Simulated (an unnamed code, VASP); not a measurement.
Two plane-wave programs on Ga2B3

File INCAR:

```
  PREC = Accurate
  ENCUT = 500
  EDIFF = 1E-6
  ISMEAR = 0
  SIGMA = 0.1
  LREAL = F
  LASPH = T
  NELM = 120
  ALGO = Normal
  ISIF = 2
  LWAVE = F
  LCHARG = T
  GGA = PE
  LELF = T
  LVHAR = T
  NBANDS = 26
  GGA_COMPAT = F
```

The input KPOINTS:

```
Automatic mesh
0
Gamma
  6 6 6
```

File POSCAR:

```
Ga2B3
1.0
    1.5105687757      0.8721272892      7.0022525196
   -1.5105687757      0.8721272892      7.0022525196
    0.0000000000     -1.7442545785      7.0022525196
Ga B
2 3
Direct
    0.4000000000      0.4000000000      0.4000000000
    0.6000000000      0.6000000000      0.6000000000
    0.0000000000      0.0000000000      0.0000000000
    0.2095000000      0.2095000000      0.2095000000
    0.7905000000      0.7905000000      0.7905000000
```

Input for the unnamed code:

```yaml
crystal:
  lattice:
    - [1.5105687757, 0.8721272892, 7.0022525196]
    - [-1.5105687757, 0.8721272892, 7.0022525196]
    - [0.0, -1.7442545785, 7.0022525196]
  atoms:
    - { symbol: Ga, position: [0.4, 0.4, 0.4] }
    - { symbol: Ga, position: [0.6, 0.6, 0.6] }
    - { symbol: B, position: [0.0, 0.0, 0.0] }
    - { symbol: B, position: [0.2095, 0.2095, 0.2095] }
    - { symbol: B, position: [0.7905, 0.7905, 0.7905] }
basis:
  ecutwfc: 420
kpoints:
  mp_grid: { grid: [6, 6, 6] }
hamiltonian:
  xc: pbe
scf:
  occupations: { method: gaussian, width: 0.1 }
  lower_state_search: "off"
output:
  forces: true
  stress: true
  eigenvalues: true
```

Alike in both runs: task single point; functional PBE; k mesh 6 × 6 × 6; occupations gaussian, width 0.1 eV; no spin polarisation.

|  | VASP | unnamed code |
| --- | --- | --- |
| version | VASP 6.6.1 | unnamed code |
| potentials or method | VASP PAW PBE potentials, release 64 (Ga_d, B) | scalar-relativistic, plane waves, PAW |
| plane-wave cutoff (eV) | 500 | 420 |
| valence electrons in the cell | 35 | 35 |

|  | VASP | unnamed code | unnamed code less VASP |
| --- | --- | --- | --- |
| gap on the k mesh at the Fermi level (eV) | none | none | - |
| pressure (GPa) | 9.7 | 9.6 | -0.10 |
| traceless stress, the component that is largest in VASP (GPa) | -5.48 | -5.48 | -0.009 |
| rms of the force components (eV/Å) | 1.207 | 1.204 | -0.0029 |

Atom by atom the forces differ by 0.004 eV/Å (rms over components). A gap of «none» marks a metal or a gap that the smearing closes. With one functional, cell and mesh, what is left measures potentials, basis and numerics.

The k mesh is coarse, so the values compare programs but aren't converged.

Time and hardware:

|  | unnamed code | VASP |
| --- | --- | --- |
| wall time | 2.5 s | not given |
| run on | 1 thread | 1 core |
| processor | Arm Neoverse V1 | Intel Xeon 8259CL |
| launch command | `dft run input.yaml --threads 1 --pin off --max-ram 2560MiB --backend cpu --events-out ev --progress --plain --runs-dir out` | `mpirun -np 1 vasp_std > vasp.out` |

Each time is that of a single run on a shared host, so it is rough. A run may also have computed things that aren't shown. The unnamed code was a development build. These times show the scale of the cost.
